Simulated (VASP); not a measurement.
# Ti (P6_3/mmc) in VASP: single point with PBEsol

Aim: the single point of Ti with PBEsol.

Everything below comes from runs of VASP 6.6.1. Logs are shortened: lines on timing, memory, paths and dates and some standing lists are left out, and cuts for length are marked.

### 1 The cell of the first run

The structure is hexagonal, space group P6_3/mmc (No. 194). The conventional cell has a = 2.900 Å, b = 2.900 Å, c = 4.591 Å, α = 90.00°, β = 90.00°, γ = 120.00°. Within 3.7 Å of Ti (site symmetry -6m2) lie 12 Ti at 2.84 to 2.90 Å.

### 2 Single point, PBEsol

INCAR reads:

```
SYSTEM = Ti
PREC = Accurate
ENCUT = 500
EDIFF = 1E-6
ISMEAR = 0
SIGMA = 0.1
LREAL = .False.
LASPH = .True.
NELM = 120
ALGO = Normal
ISIF = 2
LWAVE = .False.
LCHARG = .False.
GGA = PS
NBANDS = 19
GGA_COMPAT = .False.
```

KPOINTS reads:

```
regular mesh
0
Gamma
  18 18 10
  0 0 0
```

POSCAR reads:

```
Ti
1.0
    2.9000872185      0.0000000000      0.0000000000
   -1.4500436093      2.5115492044      0.0000000000
    0.0000000000      0.0000000000      4.5905552106
Ti
2
Direct
    0.3333333333      0.6666666667      0.2500000000
    0.6666666667      0.3333333333      0.7500000000
```

Potentials or basis: VASP PAW PBE potentials, release 64 (Ti_sv).

The run is started by

```sh
> cat potpaw_PBE.64/Ti_sv/POTCAR > POTCAR
> mpirun -np 1 vasp_std > vasp.out
```

OUTCAR:

```text
SYSTEM = Ti
   PREC = Accurate
   ENCUT = 500
   EDIFF = 1E-6
   ISMEAR = 0
   LREAL = .False.
   LASPH = .True.
   NELM = 120
   ISIF = 2
   GGA = PS

 ion  position               nearest neighbor table
   1  0.333  0.667  0.250-   2 2.84   2 2.84   2 2.84   2 2.84   2 2.84   2 2.84
   2  0.667  0.333  0.750-   1 2.84   1 2.84   1 2.84   1 2.84   1 2.84   1 2.84

  LATTYP: Found a hexagonal cell.
 ALAT       =     2.9000872185
 C/A-ratio  =     1.5829024663

  Lattice vectors:

 A1 = (   2.9000872185,   0.0000000000,   0.0000000000)
 A2 = (  -1.4500436093,   2.5115492044,   0.0000000000)
 A3 = (   0.0000000000,   0.0000000000,   4.5905552106)

Analysis of symmetry for initial positions (statically):
=====================================================================
 Subroutine PRICEL returns:
 Original cell was already a primitive cell.

 Routine SETGRP: Setting up the symmetry group for a
 hexagonal supercell.

 Subroutine GETGRP returns: Found 24 space group operations
 (whereof 12 operations were pure point group operations)
 out of a pool of 24 trial point group operations.

The static configuration has the point symmetry D_3d.
 The point group associated with its full space group is D_6h.

Analysis of symmetry for dynamics (positions and initial velocities):
=====================================================================
 Subroutine PRICEL returns:
 Original cell was already a primitive cell.

 Routine SETGRP: Setting up the symmetry group for a
 hexagonal supercell.

 Subroutine GETGRP returns: Found 24 space group operations
 (whereof 12 operations were pure point group operations)
 out of a pool of 24 trial point group operations.

The dynamic configuration has the point symmetry D_3d.
 The point group associated with its full space group is D_6h.

 Subroutine INISYM returns: Found 24 space group operations
 (whereof 12 operations are pure point group operations),
 and found     1 'primitive' translations

----------------------------------------------------------------------------------------

                                     Primitive cell

  volume of cell :      33.4363

  direct lattice vectors                    reciprocal lattice vectors
     2.900087218  0.000000000  0.000000000     0.344817216  0.199080312  0.000000000
    -1.450043609  2.511549204  0.000000000     0.000000000  0.398160625  0.000000000
     0.000000000  0.000000000  4.590555211     0.000000000  0.000000000  0.217838574

  length of vectors
     2.900087218  2.900087219  4.590555211     0.398160625  0.398160625  0.217838574

  position of ions in fractional coordinates (direct lattice)
     0.333333333  0.666666667  0.250000000
     0.666666667  0.333333333  0.750000000

  ion indices of the primitive-cell ions
   primitive index   ion index
                 1           1
                 2           2

----------------------------------------------------------------------------------------

 KPOINTS: regular mesh

Automatic generation of k-mesh.
 Grid dimensions read from file:
 generate k-points for:   18   18   10

 Generating k-lattice:

  Cartesian coordinates                     Fractional coordinates (reciprocal lattice)
     0.019156512  0.011060017  0.000000000     0.055555556  0.000000000  0.000000000
     0.000000000  0.022120035  0.000000000     0.000000000  0.055555556  0.000000000
     0.000000000  0.000000000  0.021783857     0.000000000  0.000000000  0.100000000

  Length of vectors
     0.022120035  0.022120035  0.021783857

  Shift w.r.t. Gamma in fractional coordinates (k-lattice)
     0.000000000  0.000000000  0.000000000

 Subroutine IBZKPT returns following result:
 ===========================================

 Found    222 irreducible k-points:

 Following reciprocal coordinates:
            Coordinates               Weight
  0.000000  0.000000  0.000000      1.000000
  0.055556 -0.000000  0.000000      6.000000
  0.111111 -0.000000  0.000000      6.000000
  0.166667  0.000000  0.000000      6.000000
  0.222222  0.000000  0.000000      6.000000
  0.277778 -0.000000  0.000000      6.000000
[... 16 lines left out ...]
  0.333333  0.111111  0.000000     12.000000
  0.388889  0.111111  0.000000     12.000000
 [... further k-points ...]
   k-points           NKPTS =    222   k-points in BZ     NKDIM =    222   number of bands    NBANDS=     19
   number of dos      NEDOS =    301   number of ions     NIONS =      2
   total plane-waves  NPLWV =  20736
   dimension x,y,z NGX =    24 NGY =   24 NGZ =   36
   dimension x,y,z NGXF=    48 NGYF=   48 NGZF=   72
   ions per type =               2
   NGX,Y,Z   is equivalent  to a cutoff of  13.76, 13.76, 13.04 a.u.
   NGXF,Y,Z  is equivalent  to a cutoff of  27.52, 27.52, 26.07 a.u.
 SYSTEM =  Ti
   PREC   = accura    normal or accurate (medium, high low for compatibility)
   ISTART =      0    job   : 0-new  1-cont  2-samecut
   ICHARG =      2    charge: 1-file 2-atom 10-const
   ISPIN  =      1    spin polarized calculation?
   LNONCOLLINEAR =      F non collinear calculations
   LSORBIT =      F    spin-orbit coupling
   LASPH  =      T    aspherical Exc in radial PAW
   ENCUT  =  500.0 eV  36.75 Ry    6.06 a.u.   5.29  5.29  8.37*2*pi/ulx,y,z
   NELM   =    120;   NELMIN=  2; NELMDL= -5     # of ELM steps
   EDIFF  = 0.1E-05   stopping-criterion for ELM
   LREAL  =      F    real-space projection
   EDIFFG = 0.1E-04   stopping-criterion for IOM
   NSW    =      0    number of steps for IOM
   IBRION =     -1    ionic relax: 0-MD 1-quasi-New 2-CG
   NFREE  =      0    steps in history (QN), initial steepest desc. (CG)
   ISIF   =      2    stress and relaxation
   ISYM   =      2    0-nonsym 1-usesym 2-fastsym
   POTIM  = 0.5000    time-step for ionic-motion
   TEBEG  =    0.0;   TEEND  =   0.0 temperature during run
   PSTRESS=    0.0 pullay stress
   NELECT =      24.0000    total number of electrons
   NUPDOWN=      -1.0000    fix difference up-down
   EMIN   =  10.00;   EMAX   =-10.00  energy-range for DOS
   EFERMI =   0.00;   METHOD = LEGACY
   ISMEAR =     0;   SIGMA  =   0.10  broadening in eV -4-tet -1-fermi 0-gaus
   EFERMI_NEDOS =   21; number of points for ismear=-14 and -15
   IALGO  =     38    algorithm
   IMIX   =      4    mixing-type and parameters
     AMIX     =   0.40;   BMIX     =  1.00
     AMIX_MAG =   1.60;   BMIX_MAG =  1.00
  volume/ion in A,a.u.               =      16.72       112.82
  Fermi-wavevector in a.u.,A,eV,Ry     =   1.465793  2.769947 29.232778  2.148549
  Thomas-Fermi vector in A             =   2.581607
   LORBIT       =      0    0 simple, 1 ext, 2 COOP (PROOUT), +10 PAW based schemes
   GGA     = PS    functional components
   LHFCALC =     F    Hartree Fock is set to
   AEXX    =    0.0000 exact exchange contribution
   IVDW    =     0    specifies the selected vdW correction
   LEPSILON=     F    determine dielectric tensor
   LRPA    =     F    only Hartree local field effects (RPA)
 non-spin polarized calculation
 Gauss-broadening in eV      SIGMA  =   0.10
  energy-cutoff  :      500.00
  volume of cell :       33.44
 maximum number of plane-waves:       868
 NGX is ok and might be reduce to    24

 number of electron      23.9999999 magnetization

 Free energy of the ion-electron system (eV)
  ---------------------------------------------------
  ext. energy  EPLUGINS =         0.00000000
  ---------------------------------------------------
  free energy    TOTEN  =       -16.68380869 eV

  energy without entropy =      -16.67462596  energy(sigma->0) =      -16.67921733

 E-fermi :   8.6245     XC(G=0): -11.8190

 val. band max:        8.6117130832   @ k =   0.0000   0.0000   0.4000
 cond. band min:       8.6305146230   @ k =   0.2778   0.2778   0.4000
 fundamental gap:      0.0188015398
 Fermi energy:         8.6244720932

 k-point     1 :       0.0000    0.0000    0.0000
  band No.  band energies     occupation
      1     -47.9501      2.00000
      2     -47.7869      2.00000
      3     -24.6896      2.00000
      4     -23.9561      2.00000
      5     -23.9561      2.00000
      6     -23.8760      2.00000
[... 11 lines left out ...]
     18      10.2979      0.00000
     19      11.9233      0.00000

 k-point     2 :       0.0556   -0.0000    0.0000
  band No.  band energies     occupation
      1     -47.9465      2.00000
      2     -47.7855      2.00000
      3     -24.6818      2.00000
      4     -23.9723      2.00000
      5     -23.9616      2.00000
      6     -23.8793      2.00000
[... 11 lines left out ...]
     18      10.2454      0.00000
     19      11.9522      0.00000

 k-point     3 :       0.1111   -0.0000    0.0000
  band No.  band energies     occupation
      1     -47.9359      2.00000
      2     -47.7814      2.00000
      3     -24.6588      2.00000
      4     -24.0188      2.00000
      5     -23.9769      2.00000
      6     -23.9061      2.00000
[... 11 lines left out ...]
     18      10.1658      0.00000
     19      12.0248      0.00000

 k-point     4 :       0.1667    0.0000    0.0000
  band No.  band energies     occupation
      1     -47.9194      2.00000
      2     -47.7755      2.00000
      3     -24.6222      2.00000
      4     -24.0905      2.00000
      5     -23.9997      2.00000
      6     -23.9782      2.00000
[... 11 lines left out ...]
     18      10.4349      0.00000
     19      12.1135      0.00000

 k-point     5 :       0.2222    0.0000    0.0000
  band No.  band energies     occupation
      1     -47.8986      2.00000
      2     -47.7688      2.00000
      3     -24.5742      2.00000
      4     -24.1790      2.00000
      5     -24.0644      2.00000
      6     -24.0269      2.00000
[... 11 lines left out ...]
     18      10.7832      0.00000
     19      12.1973      0.00000

 k-point     6 :       0.2778   -0.0000    0.0000
  band No.  band energies     occupation
      1     -47.8753      2.00000
      2     -47.7625      2.00000
      3     -24.5182      2.00000
      4     -24.2738      2.00000
      5     -24.1535      2.00000
      6     -24.0550      2.00000
[... 11 lines left out ...]
     18      11.1811      0.00000
     19      12.2660      0.00000

 k-point     7 :       0.3333    0.0000    0.0000
  band No.  band energies     occupation
      1     -47.8520      2.00000
      2     -47.7581      2.00000
      3     -24.4586      2.00000
      4     -24.3632      2.00000
      5     -24.2353      2.00000
      6     -24.0808      2.00000
[... 11 lines left out ...]
     18      11.5913      0.00000
     19      12.3166      0.00000

 k-point     8 :       0.3889   -0.0000    0.0000
  band No.  band energies     occupation
      1     -47.8311      2.00000
      2     -47.7562      2.00000
      3     -24.4361      2.00000
      4     -24.4012      2.00000
      5     -24.3006      2.00000
      6     -24.1015      2.00000
[... 256 lines left out ...]
 k-point    20 :       0.1667    0.1111    0.0000
  band No.  band energies     occupation
      1     -47.8902      2.00000
      2     -47.7663      2.00000
      3     -24.5545      2.00000
      4     -24.1838      2.00000
      5     -24.1361      2.00000
      6     -24.0084      2.00000
[... 11 lines left out ...]
     18      11.0823      0.00000
     19      12.1680      0.00000

 k-point    21 :       0.2222    0.1111    0.0000
  band No.  band energies     occupation
      1     -47.8679      2.00000
      2     -47.7609      2.00000
      3     -24.4999      2.00000
      4     -24.2699      2.00000
      5     -24.1999      2.00000
      6     -24.0511      2.00000
[... 11 lines left out ...]
     18      11.5429      0.00000
     19      12.2116      0.00000

 k-point    22 :       0.2778    0.1111    0.0000
  band No.  band energies     occupation
      1     -47.8455      2.00000
      2     -47.7572      2.00000
      3     -24.4415      2.00000
      4     -24.3534      2.00000
      5     -24.2557      2.00000
      6     -24.0920      2.00000
[... 11 lines left out ...]
     18      12.0397      0.00000
     19      12.2451      0.00000

 k-point    23 :       0.3333    0.1111    0.0000
  band No.  band energies     occupation
      1     -47.8253      2.00000
      2     -47.7560      2.00000
      3     -24.4215      2.00000
      4     -24.3846      2.00000
      5     -24.3005      2.00000
      6     -24.1251      2.00000
[... 11 lines left out ...]
     18      12.2675      0.00000
     19      12.5531      0.00000

 k-point    24 :       0.3889    0.1111    0.0000
  band No.  band energies     occupation
      1     -47.8104      2.00000
      2     -47.7569      2.00000
      3     -24.4658      2.00000
      4     -24.3388      2.00000
      5     -24.3297      2.00000
      6     -24.1464      2.00000
[... 11 lines left out ...]
     18      12.2799      0.00000
     19      13.0696      0.00000

 [... further k-points ...]

------------------------ aborting loop because EDIFF is reached ----------------------------------------

  FORCE on cell =-STRESS in cart. coord.  units (eV):
  Direction    XX          YY          ZZ          XY          YZ          ZX
  --------------------------------------------------------------------------------------
  -------------------------------------------------------------------------------------
  Total       -0.0496757     -0.0496757     -0.0551024      0.0000000      0.0000000      0.0000000
  in kB       -2.3803255     -2.3803255     -2.6403598      0.0000000      0.0000000      0.0000000
  external PRESSURE =      -2.4670036 kB  Pullay stress =       0.0000000 kB

 VOLUME and BASIS-vectors are now :
 -----------------------------------------------------------------------------
  energy-cutoff  :      500.00
  volume of cell :       33.44
      direct lattice vectors                 reciprocal lattice vectors
     2.900087218  0.000000000  0.000000000     0.344817216  0.199080312  0.000000000
    -1.450043609  2.511549204  0.000000000     0.000000000  0.398160625  0.000000000
     0.000000000  0.000000000  4.590555211     0.000000000  0.000000000  0.217838574

 POSITION                                       TOTAL-FORCE (eV/Angst)
 -----------------------------------------------------------------------------------
     -0.00000      1.67437      1.14764         0.000000     -0.000000      0.000000
      1.45004      0.83718      3.44292        -0.000000      0.000000      0.000000
 -----------------------------------------------------------------------------------
    total drift:                               -0.000000      0.000000     -0.000000

  FREE ENERGIE OF THE ION-ELECTRON SYSTEM (eV)
  ---------------------------------------------------
  free  energy   TOTEN  =       -16.6838086918 eV

  energy  without entropy=      -16.6746259587  energy(sigma->0) =      -16.67921733
```

Run time: 1.7 min. Hardware: 1 thread of Intel Xeon (Emerald Rapids), shared host; peak memory 0.23 GiB.

Results:

```yaml
Free_energy: -16.6838 eV
Pressure: -0.2 GPa
Band_gap_on_the_k_mesh: zero (bands 12 and 13 overlap by 1.11 eV)
```

Levels at points of the mesh, in eV from the Fermi level:
| k point | band 8 | band 9 | band 10 | band 11 | band 12 | band 13 | band 14 | band 15 | band 16 | band 17 |
| --- | --- | --- | --- | --- | --- | --- | --- | --- | --- | --- |
| (0.00, 0.00, 0.00) | -32.47 | -6.31 | -2.80 | 0.78 | 0.78 | 0.89 | 0.91 | 1.31 | 1.31 | 1.67 |
| (0.50, 0.00, 0.00) | -32.55 | -2.41 | -2.29 | -1.96 | -0.59 | 0.46 | 0.65 | 1.23 | 3.51 | 3.75 |
| (0.00, 0.00, 0.50) | -32.52 | -4.40 | -4.40 | 0.08 | 0.08 | 0.68 | 0.68 | 0.68 | 0.68 | 2.93 |
| (0.50, 0.00, 0.50) | -32.65 | -2.66 | -2.66 | -0.87 | -0.87 | 1.43 | 1.43 | 1.79 | 1.79 | 3.66 |

Caveat: the PAW data sets were made with another functional, which shifts forces and pressure a little.
